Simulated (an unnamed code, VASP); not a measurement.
Hf2Ti2Ge3 in VASP and in the unnamed code

```xyz
7
Lattice="4.7934 0.0000 0.0000 -2.3967 4.1512 0.0000 0.0000 0.0000 9.9319" Properties=species:S:1:pos:R:3 pbc="T T T"
Hf    2.3967    1.3837    4.9660
Hf    0.0000    0.0000    4.9660
Ti    0.0000    2.7675    4.9660
Ti    0.0000    0.0000    0.0000
Ge    2.3967    1.3837    2.4221
Ge    2.3967    1.3837    7.5098
Ge    2.3967    1.3837    0.0000
```

Alike in both runs: functional PBE; k mesh 5 × 5 × 2; occupations gaussian, width 0.2 eV; no spin polarisation.

The unnamed code relaxed the structure, and its values are those at the end. VASP's run is a single point on that final structure, the one shown.

```csv
,VASP,unnamed code
version,VASP 6.6.1,unnamed code
potentials or method,"VASP PAW PBE potentials, release 64 (Hf_pv, Ti_sv, Ge_d)","scalar-relativistic, plane waves, PAW"
plane-wave cutoff (eV),620,420
valence electrons in the cell,86,118
```

```csv
,VASP,unnamed code,unnamed code less VASP
gap on the k mesh at the Fermi level (eV),none,none,-
pressure (GPa),0.4,0.5,+0.09
```

A gap of «none» marks a metal or a gap that the smearing closes. VASP's potentials hold 86 valence electrons a cell and the unnamed code's 118, so a difference there can come from the potentials and not from the codes.

Neither program's run includes spin-orbit coupling.

Cost of the runs:

|  | VASP | unnamed code |
| --- | --- | --- |
| wall time | not given | 89 s |
| run on | 4 cores (one MPI rank each) | 1 thread |
| processor | Intel Xeon Platinum 8488C (Sapphire Rapids) | Intel Xeon Platinum 8488C (Sapphire Rapids) |
| launch command | `mpirun -np 4 vasp_std > vasp.out` | `dft run input.yaml --threads 1 --pin off --max-ram 2560MiB --backend cpu --events-out ev --progress --plain --runs-dir out` |

Each run was timed once on a shared host, so it is rough. The unnamed code's time covers its whole relaxation, of 10 steps. The unnamed code was a development build. These times show the scale of the cost.
